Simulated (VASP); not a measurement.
# Si (Im-3m) in VASP: further runs

Si is run at these levels: LDA; tasks: single point, relaxation of cell and atoms.

Everything below comes from runs of VASP 6.6.1. Logs are shortened: lines on timing, memory, paths and dates and some standing lists are left out, and cuts for length are marked.

### Step 1. The cell of the first run

It takes space group Im-3m (No. 229, cubic). The conventional cell has a = 3.042 Å, b = 3.042 Å, c = 3.042 Å, α = 90.00°, β = 90.00°, γ = 90.00°. Within 3.5 Å of Si (site symmetry m-3m) lie 14 Si at 2.63 to 3.04 Å.

This isn't the form of Si at room conditions, which is diamond.

### Step 2. Single point, LDA

INCAR

```
SYSTEM = Si
ALGO     = Normal         ! electronic algorithm
EDIFF    = 1E-6           ! SCF threshold, eV
ENCUT    = 500            ! plane-wave cutoff, eV
GGA      = CA             ! functional
GGA_COMPAT= .FALSE.      
ISIF     = 2              ! what is computed and relaxed
ISMEAR   = -1             ! smearing method
LASPH    = .TRUE.         ! aspherical terms in the spheres
LCHARG   = .TRUE.         ! write CHGCAR
LELF     = .TRUE.         ! ELF
LREAL    = .FALSE.        ! projectors in reciprocal space
LVHAR    = .TRUE.       
LWAVE    = .FALSE.        ! write WAVECAR
NBANDS   = 8              ! bands
NELM     = 120            ! most SCF steps
PREC     = Accurate       ! precision mode
SIGMA    = 0.05           ! smearing width, eV
```

KPOINTS

```
k-points
0
G
  11 11 11
  0 0 0
```

POSCAR

```
Si
1.0
   -1.5210708701      1.5210708701      1.5210708701
    1.5210708701     -1.5210708701      1.5210708701
    1.5210708701      1.5210708701     -1.5210708701
Si
1
Direct
    0.0000000000      0.0000000000      0.0000000000
```

Potentials or basis: VASP PAW LDA potentials, release 64 (Si).

Run with:

```console
$ cat potpaw_LDA.64/Si/POTCAR > POTCAR
$ mpirun -np 1 vasp_std > vasp.out
```

OUTCAR:

```text
SYSTEM = Si
   EDIFF = 1E-6
   ENCUT = 500
   GGA = CA
   ISIF = 2
   ISMEAR = -1
   LASPH = .TRUE.
   LREAL = .FALSE.
   NELM = 120
   PREC = Accurate

 ion  position               nearest neighbor table
   1  0.000  0.000  0.000-

  LATTYP: Found a body centered cubic cell.
 ALAT       =     3.0421417402

  Lattice vectors:

 A1 = (  -1.5210708701,   1.5210708701,   1.5210708701)
 A2 = (   1.5210708701,  -1.5210708701,   1.5210708701)
 A3 = (   1.5210708701,   1.5210708701,  -1.5210708701)

Analysis of symmetry for initial positions (statically):
=====================================================================
 Subroutine PRICEL returns:
 Original cell was already a primitive cell.

 Routine SETGRP: Setting up the symmetry group for a
 body centered cubic supercell.

 Subroutine GETGRP returns: Found 48 space group operations
 (whereof 48 operations were pure point group operations)
 out of a pool of 48 trial point group operations.

The static configuration has the point symmetry O_h .

Analysis of symmetry for dynamics (positions and initial velocities):
=====================================================================
 Subroutine PRICEL returns:
 Original cell was already a primitive cell.

 Routine SETGRP: Setting up the symmetry group for a
 body centered cubic supercell.

 Subroutine GETGRP returns: Found 48 space group operations
 (whereof 48 operations were pure point group operations)
 out of a pool of 48 trial point group operations.

The dynamic configuration has the point symmetry O_h .

 Subroutine INISYM returns: Found 48 space group operations
 (whereof 48 operations are pure point group operations),
 and found     1 'primitive' translations

----------------------------------------------------------------------------------------

                                     Primitive cell

  volume of cell :      14.0769

  direct lattice vectors                    reciprocal lattice vectors
    -1.521070870  1.521070870  1.521070870     0.000000000  0.328715782  0.328715782
     1.521070870 -1.521070870  1.521070870     0.328715782  0.000000000  0.328715782
     1.521070870  1.521070870 -1.521070870     0.328715782  0.328715782  0.000000000

  length of vectors
     2.634572029  2.634572029  2.634572029     0.464874317  0.464874317  0.464874317

  position of ions in fractional coordinates (direct lattice)
     0.000000000  0.000000000  0.000000000

  ion indices of the primitive-cell ions
   primitive index   ion index
                 1           1

----------------------------------------------------------------------------------------

 KPOINTS: k-points

Automatic generation of k-mesh.
 Grid dimensions read from file:
 generate k-points for:   11   11   11

 Generating k-lattice:

  Cartesian coordinates                     Fractional coordinates (reciprocal lattice)
     0.000000000  0.029883253  0.029883253     0.090909091  0.000000000  0.000000000
     0.029883253  0.000000000  0.029883253     0.000000000  0.090909091  0.000000000
     0.029883253  0.029883253  0.000000000     0.000000000  0.000000000  0.090909091

  Length of vectors
     0.042261302  0.042261302  0.042261302

  Shift w.r.t. Gamma in fractional coordinates (k-lattice)
     0.000000000  0.000000000  0.000000000

 Subroutine IBZKPT returns following result:
 ===========================================

 Found     56 irreducible k-points:

 Following reciprocal coordinates:
            Coordinates               Weight
  0.000000  0.000000  0.000000      1.000000
  0.090909  0.000000  0.000000     12.000000
  0.181818  0.000000  0.000000     12.000000
  0.272727  0.000000  0.000000     12.000000
  0.363636  0.000000  0.000000     12.000000
  0.454545  0.000000  0.000000     12.000000
[... 16 lines left out ...]
  0.272727  0.181818  0.090909     48.000000
  0.363636  0.181818  0.090909     24.000000
 [... further k-points ...]
   k-points           NKPTS =     56   k-points in BZ     NKDIM =     56   number of bands    NBANDS=      8
   number of dos      NEDOS =    301   number of ions     NIONS =      1
   total plane-waves  NPLWV =   8000
   dimension x,y,z NGX =    20 NGY =   20 NGZ =   20
   dimension x,y,z NGXF=    40 NGYF=   40 NGZF=   40
   ions per type =               1
   NGX,Y,Z   is equivalent  to a cutoff of  12.62, 12.62, 12.62 a.u.
   NGXF,Y,Z  is equivalent  to a cutoff of  25.24, 25.24, 25.24 a.u.
 SYSTEM =  Si
   PREC   = accura    normal or accurate (medium, high low for compatibility)
   ISTART =      0    job   : 0-new  1-cont  2-samecut
   ICHARG =      2    charge: 1-file 2-atom 10-const
   ISPIN  =      1    spin polarized calculation?
   LNONCOLLINEAR =      F non collinear calculations
   LSORBIT =      F    spin-orbit coupling
   LASPH  =      T    aspherical Exc in radial PAW
   ENCUT  =  500.0 eV  36.75 Ry    6.06 a.u.   4.80  4.80  4.80*2*pi/ulx,y,z
   NELM   =    120;   NELMIN=  2; NELMDL= -5     # of ELM steps
   EDIFF  = 0.1E-05   stopping-criterion for ELM
   LREAL  =      F    real-space projection
   EDIFFG = 0.1E-04   stopping-criterion for IOM
   NSW    =      0    number of steps for IOM
   IBRION =     -1    ionic relax: 0-MD 1-quasi-New 2-CG
   NFREE  =      0    steps in history (QN), initial steepest desc. (CG)
   ISIF   =      2    stress and relaxation
   ISYM   =      2    0-nonsym 1-usesym 2-fastsym
   POTIM  = 0.5000    time-step for ionic-motion
   TEBEG  =    0.0;   TEEND  =   0.0 temperature during run
   PSTRESS=    0.0 pullay stress
   NELECT =       4.0000    total number of electrons
   NUPDOWN=      -1.0000    fix difference up-down
   EMIN   =  10.00;   EMAX   =-10.00  energy-range for DOS
   EFERMI =   0.00;   METHOD = LEGACY
   ISMEAR =    -1;   SIGMA  =   0.05  broadening in eV -4-tet -1-fermi 0-gaus
   EFERMI_NEDOS =   21; number of points for ismear=-14 and -15
   IALGO  =     38    algorithm
   IMIX   =      4    mixing-type and parameters
     AMIX     =   0.40;   BMIX     =  1.00
     AMIX_MAG =   1.60;   BMIX_MAG =  1.00
  volume/ion in A,a.u.               =      14.08        95.00
  Fermi-wavevector in a.u.,A,eV,Ry     =   1.076280  2.033875 15.760706  1.158379
  Thomas-Fermi vector in A             =   2.212160
   LORBIT       =      0    0 simple, 1 ext, 2 COOP (PROOUT), +10 PAW based schemes
   GGA     = CA    functional components
   LHFCALC =     F    Hartree Fock is set to
   AEXX    =    0.0000 exact exchange contribution
   IVDW    =     0    specifies the selected vdW correction
   LEPSILON=     F    determine dielectric tensor
   LRPA    =     F    only Hartree local field effects (RPA)
 non-spin polarized calculation
  energy-cutoff  :      500.00
  volume of cell :       14.08
 maximum number of plane-waves:       370
   NGX =  9   NGY =  9   NGZ =  9

 number of electron       4.0000000 magnetization

 Free energy of the ion-electron system (eV)
  ---------------------------------------------------
  ext. energy  EPLUGINS =         0.00000000
  ---------------------------------------------------
  free energy    TOTEN  =        -5.50823971 eV

  energy without entropy =       -5.50285578  energy(sigma->0) =       -5.50554775

 E-fermi :  10.3621     XC(G=0): -11.3770

 val. band max:       10.3350702162   @ k =   0.2727   0.1818   0.0909
 cond. band min:      10.4247351059   @ k =  -0.4545  -0.4545   0.1818
 fundamental gap:      0.0896648897
 Fermi energy:        10.3621227893

 k-point     1 :       0.0000    0.0000    0.0000
  band No.  band energies     occupation
      1      -4.1411      2.00000
      2      22.0634      0.00000
      3      22.0634      0.00000
      4      22.0634      0.00000
      5      23.0521      0.00000
      6      23.0521      0.00000
      7      23.0521      0.00000
      8      26.8195      0.00000

 k-point     2 :       0.0909    0.0000    0.0000
  band No.  band energies     occupation
      1      -3.8823      2.00000
      2      19.4484      0.00000
      3      20.3371      0.00000
      4      21.6966      0.00000
      5      22.2748      0.00000
      6      24.0311      0.00000
      7      25.2071      0.00000
      8      25.6621      0.00000

 k-point     3 :       0.1818    0.0000    0.0000
  band No.  band energies     occupation
      1      -3.1076      2.00000
      2      15.6074      0.00000
      3      18.6283      0.00000
      4      20.8076      0.00000
      5      20.8248      0.00000
      6      23.0012      0.00000
      7      26.4561      0.00000
      8      26.8238      0.00000

 k-point     4 :       0.2727    0.0000    0.0000
  band No.  band energies     occupation
      1      -1.8232      2.00000
      2      11.7392      0.00000
      3      17.3394      0.00000
      4      19.5105      0.00000
      5      19.8453      0.00000
      6      21.8014      0.00000
      7      27.6559      0.00000
      8      27.9392      0.00000

 k-point     5 :       0.3636    0.0000    0.0000
  band No.  band energies     occupation
      1      -0.0390      2.00000
      2       8.1617      2.00000
      3      16.4805      0.00000
      4      18.5769      0.00000
      5      19.1085      0.00000
      6      20.9480      0.00000
      7      28.9804      0.00000
      8      29.6580      0.00000

 k-point     6 :       0.4545    0.0000    0.0000
  band No.  band energies     occupation
      1       2.2278      2.00000
      2       4.9843      2.00000
      3      16.0516      0.00000
      4      18.0984      0.00000
      5      18.7195      0.00000
      6      20.5071      0.00000
      7      30.4910      0.00000
      8      31.2458      0.00000

 k-point     7 :       0.0909    0.0909    0.0000
  band No.  band energies     occupation
      1      -3.3655      2.00000
      2      17.4388      0.00000
      3      17.9358      0.00000
      4      19.9977      0.00000
      5      22.7119      0.00000
      6      24.1173      0.00000
      7      25.2701      0.00000
      8      26.5054      0.00000
[... 133 lines left out ...]
 k-point    20 :       0.3636    0.0909    0.0909
  band No.  band energies     occupation
      1       2.7302      2.00000
      2       5.4784      2.00000
      3      13.1457      0.00000
      4      13.6404      0.00000
      5      23.7878      0.00000
      6      24.0374      0.00000
      7      30.7909      0.00000
      8      31.4657      0.00000

 k-point    21 :      -0.0909    0.0909    0.0909
  band No.  band energies     occupation
      1      -3.6237      2.00000
      2      18.9094      0.00000
      3      18.9094      0.00000
      4      20.3260      0.00000
      5      23.1202      0.00000
      6      23.5576      0.00000
      7      24.9993      0.00000
      8      24.9993      0.00000

 k-point    22 :       0.1818    0.1818    0.0909
  band No.  band energies     occupation
      1       0.2152      2.00000
      2      10.8991      0.00004
      3      11.1854      0.00000
      4      13.6647      0.00000
      5      25.5833      0.00000
      6      26.4605      0.00000
      7      28.5868      0.00000
      8      29.4220      0.00000

 k-point    23 :       0.2727    0.1818    0.0909
  band No.  band energies     occupation
      1       2.2324      2.00000
      2       7.6781      2.00000
      3      10.3351      1.26411
      4      12.9662      0.00000
      5      25.6760      0.00000
      6      27.0277      0.00000
      7      29.6758      0.00000
      8      31.1147      0.00000

 k-point    24 :       0.3636    0.1818    0.0909
  band No.  band energies     occupation
      1       4.5982      2.00000
      2       4.8614      2.00000
      3      10.0943      1.99060
      4      12.7329      0.00000
      5      25.5856      0.00000
      6      27.2277      0.00000
      7      30.5362      0.00000
      8      31.3904      0.00000

 [... further k-points ...]

------------------------ aborting loop because EDIFF is reached ----------------------------------------

  FORCE on cell =-STRESS in cart. coord.  units (eV):
  Direction    XX          YY          ZZ          XY          YZ          ZX
  --------------------------------------------------------------------------------------
  -------------------------------------------------------------------------------------
  Total        0.0091741      0.0091741      0.0091741     -0.0000000     -0.0000000      0.0000000
  in kB        1.0441547      1.0441547      1.0441547     -0.0000000     -0.0000000      0.0000000
  external PRESSURE =       1.0441547 kB  Pullay stress =       0.0000000 kB

 VOLUME and BASIS-vectors are now :
 -----------------------------------------------------------------------------
  energy-cutoff  :      500.00
  volume of cell :       14.08
      direct lattice vectors                 reciprocal lattice vectors
    -1.521070870  1.521070870  1.521070870     0.000000000  0.328715782  0.328715782
     1.521070870 -1.521070870  1.521070870     0.328715782  0.000000000  0.328715782
     1.521070870  1.521070870 -1.521070870     0.328715782  0.328715782  0.000000000

 POSITION                                       TOTAL-FORCE (eV/Angst)
 -----------------------------------------------------------------------------------
      0.00000      0.00000      0.00000        -0.000000     -0.000000      0.000000
 -----------------------------------------------------------------------------------
    total drift:                                0.000000     -0.000000      0.000000

  FREE ENERGIE OF THE ION-ELECTRON SYSTEM (eV)
  ---------------------------------------------------
  free  energy   TOTEN  =        -5.5082397103 eV

  energy  without entropy=       -5.5028557836  energy(sigma->0) =       -5.50554775
```

Wall time 5.5 s (1 thread of AMD EPYC 7R43 (Zen 3), shared host); peak memory 0.07 GiB.

Results:

| Item | Value |
| --- | --- |
| Free energy | -5.5082 eV |
| Pressure | 0.1 GPa |
| Band gap on the k mesh | zero (bands 2 and 3 overlap by 15.75 eV) |

### Step 3. Relaxation of cell and atoms, LDA

This run uses another cell than the first one, of 15.33 Å³/atom.

INCAR

```
SYSTEM = Si
PREC = Accurate ; ENCUT = 500
EDIFF = 1E-7 ; ISMEAR = -1
SIGMA = 0.05 ; LREAL = .FALSE.
LASPH = .TRUE. ; NELM = 120
ALGO = Normal ; ISIF = 3
LWAVE = .FALSE. ; LCHARG = .FALSE.
GGA = CA ; IBRION = 2
NSW = 80 ; EDIFFG = -0.03
GGA_COMPAT = .FALSE. ; NELMIN = 4
```

KPOINTS

```
regular mesh
0
G
  11 11 11
  0 0 0
```

POSCAR

```
Si
1.0
   -1.5650000000      1.5650000000      1.5650000000
    1.5650000000     -1.5650000000      1.5650000000
    1.5650000000      1.5650000000     -1.5650000000
Si
1
Direct
    0.0000000000      0.0000000000      0.0000000000
```

Potentials or basis: VASP PAW LDA potentials, release 64 (Si).

Run with:

```console
$ cat potpaw_LDA.64/Si/POTCAR > POTCAR
$ mpirun -np 1 vasp_std > vasp.out
```

It took 10 s on 1 thread of AMD EPYC 7R43 (Zen 3), shared host; peak memory 0.08 GiB.

It converged, with:

```
Free energy                           : -5.5084 eV
Relaxed volume                        : 14.09 Å³/atom
Relaxed cell                          : a = 2.635 Å, b = 2.635 Å, c = 2.635 Å, α = 109.47°, β = 109.47°, γ = 109.47°
Space group after relaxing (to 0.1 Å) : Im-3m (No. 229)
Energy gained by relaxing             : 30.8 meV/atom
Ionic steps                           : 3
Pressure after relaxing               : 0.0 GPa
Band gap on the k mesh                : zero (bands 2 and 3 overlap by 15.74 eV)
```

Step by step:
```tsv
step	energy change (eV)	largest force (eV/Å)	pressure (GPa)	volume (Å³)
1	0.0000	0.0000	-7.33	15.33
2	-0.0291	0.0000	2.11	13.83
3	-0.0308	0.0000	0.01	14.09
```

Final structure:
```
CELL_PARAMETERS angstrom
-1.52152 1.52152 1.52152
1.52152 -1.52152 1.52152
1.52152 1.52152 -1.52152
ATOMIC_POSITIONS crystal
Si 0.00000 0.00000 0.00000
```

Levels at points of the mesh, in eV from the Fermi level:
```csv
k point,band 1,band 2,band 3,band 4,band 5,band 6
"(0.00, 0.00, 0.00)",-14.49,11.69,11.69,11.69,12.69,12.69
```

The gap in the log of VASP goes by the Fermi energy; the results here count the filled bands.